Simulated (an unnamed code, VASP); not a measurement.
## TaNbO in VASP and in the unnamed code

INCAR

```
  ALGO = Normal
  EDIFF = 1E-6
  ENCUT = 600
  GGA = PE
  GGA_COMPAT = False
  ISIF = 2
  ISMEAR = 0
  ISPIN = 2
  LASPH = True
  LCHARG = True
  LELF = True
  LMAXMIX = 4
  LORBIT = 11
  LREAL = False
  LVHAR = True
  LWAVE = False
  MAGMOM = 1 1 0 0 0 0
  NBANDS = 43
  NELM = 200
  PREC = Accurate
  SIGMA = 0.1
```

The input KPOINTS:

```
k-points
0
Gamma
  6 6 2
```

Contents of POSCAR:

```
TaNbO
1.0
    3.3543017988      0.0000000000      0.0000000000
    0.0000000000      3.4836300718      0.0000000000
    0.0000000000      0.0000000000      9.4384739405
Ta Nb O
2 2 2
Direct
    0.0000000000      0.0000000000      0.2128070238
    0.5000000000      0.5000000000      0.7871929762
    0.0000000000      0.5000000000      0.4396035763
    0.5000000000      0.0000000000      0.5603964237
    0.0000000000      0.5000000000      0.8867059069
    0.5000000000      0.0000000000      0.1132940931
```

Input for the unnamed code:

```yaml
crystal:
  lattice:
    - [3.3543017988, 0.0, 0.0]
    - [0.0, 3.4836300718, 0.0]
    - [0.0, 0.0, 9.4384739405]
  atoms:
    - { symbol: Ta, position: [0.0, 0.0, 0.2128070238], spin: 1.0 }
    - { symbol: Ta, position: [0.5, 0.5, 0.7871929762], spin: 1.0 }
    - { symbol: Nb, position: [0.0, 0.5, 0.4396035763] }
    - { symbol: Nb, position: [0.5, 0.0, 0.5603964237] }
    - { symbol: O, position: [0.0, 0.5, 0.8867059069] }
    - { symbol: O, position: [0.5, 0.0, 0.1132940931] }
basis:
  ecutwfc: 420
kpoints:
  mp_grid: { grid: [6, 6, 2] }
hamiltonian:
  xc: pbe
scf:
  occupations: { method: gaussian, width: 0.1 }
  lower_state_search: "off"
output:
  forces: true
  stress: true
  eigenvalues: true
  populations: true
magnetization:
  spin_polarized: true
```

Change from the starting cell: species swapped into the CrBrO type (Pmmn, No. 59).

Alike in both runs: task single point; functional PBE; k mesh 6 × 6 × 2; occupations gaussian, width 0.1 eV; collinear spin.

```csv
,VASP,unnamed code
version,VASP 6.6.1,unnamed code
potentials or method,"VASP PAW PBE potentials, release 64 (Ta_pv, Nb_sv, O)","scalar-relativistic, plane waves, PAW"
plane-wave cutoff (eV),600,420
valence electrons in the cell,60,64
```

```tsv
	VASP	unnamed code	unnamed code less VASP
gap on the k mesh at the Fermi level (eV)	none	none	-
pressure (GPa)	0.3	0.1	-0.20
traceless stress, the component that is largest in VASP (GPa)	0.38	-0.19	-0.567
rms of the force components (eV/Å)	0.048	0.009	-0.0388
net moment per atom (μB)	0.00	0.00	0.000
```

Atom by atom the forces differ by 0.043 eV/Å (rms over components). A gap of «none» marks a metal or a gap that the smearing closes. The functional is the same, so the differences come from potentials, cutoffs and numerics. VASP's potentials hold 60 valence electrons a cell and the unnamed code's 64, so a difference there can come from the potentials and not from the codes. The unnamed code's warnings: seeded moment not kept.

Spin-orbit coupling is off throughout.

Time and hardware:

|  | VASP | unnamed code |
| --- | --- | --- |
| wall time | not given | 25 s |
| run on | 1 core | 1 thread |
| processor | Intel Xeon 8259CL | Intel Xeon at 2.7 GHz |
| launch command | `mpirun -np 1 vasp_std > vasp.out` | `dft run input.yaml --threads 1 --pin off --max-ram 2560MiB --backend cpu --events-out ev --progress --plain --runs-dir out` |

Each run was timed once on a shared host, so it is rough. A run may also have computed things that aren't shown. The unnamed code was a development build. These times show the scale of the cost.
